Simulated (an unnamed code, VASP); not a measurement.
## CaF2: VASP beside the unnamed code

```xyz
3
Lattice="0.0000 2.7554 2.7554 2.7554 0.0000 2.7554 2.7554 2.7554 0.0000" Properties=species:S:1:pos:R:3 pbc="T T T"
Ca    0.0000    0.0000    0.0000
F     1.3777    1.3777    1.3777
F     4.1331    4.1331    4.1331
```

Alike in both runs: functional PBE; k mesh 6 × 6 × 6; occupations gaussian, width 0.02 eV; no spin polarisation.

The unnamed code relaxed the structure, and its values are those at the end. VASP's run is a single point on that final structure, the one shown.

|  | VASP | unnamed code |
| --- | --- | --- |
| version | VASP 6.6.1 | unnamed code |
| potentials or method | VASP PAW PBE potentials, release 64 (Ca_sv, F) | scalar-relativistic, plane waves, PAW |
| plane-wave cutoff (eV) | 600 | 420 |
| valence electrons in the cell | 24 | 24 |

VASP gave:

```
gap on the k mesh at the Fermi level (eV) : 7.12
least direct gap on the mesh (eV)         : 7.38
pressure (GPa)                            : 0.2
```

Question: Estimate the unnamed code's values.

Answer: gap on the k mesh at the Fermi level (eV): 7.14; least direct gap on the mesh (eV): 7.39; pressure (GPa): 0.0.

Run times:

|  | VASP | unnamed code |
| --- | --- | --- |
| wall time | not given | 1.9 s |
| run on | 1 core | 4 threads |
| processor | Intel Xeon 8259CL | Arm Neoverse V2 |
| launch command | `mpirun -np 1 vasp_std > vasp.out` | `dft run input.yaml --threads 4 --pin off --max-ram 10240MiB --backend cpu --events-out ev --progress --plain --runs-dir out` |

Each run was timed once on a shared host, so it is rough. The unnamed code's time covers its whole relaxation, of 6 steps. The unnamed code was a development build. These times show the scale of the cost.
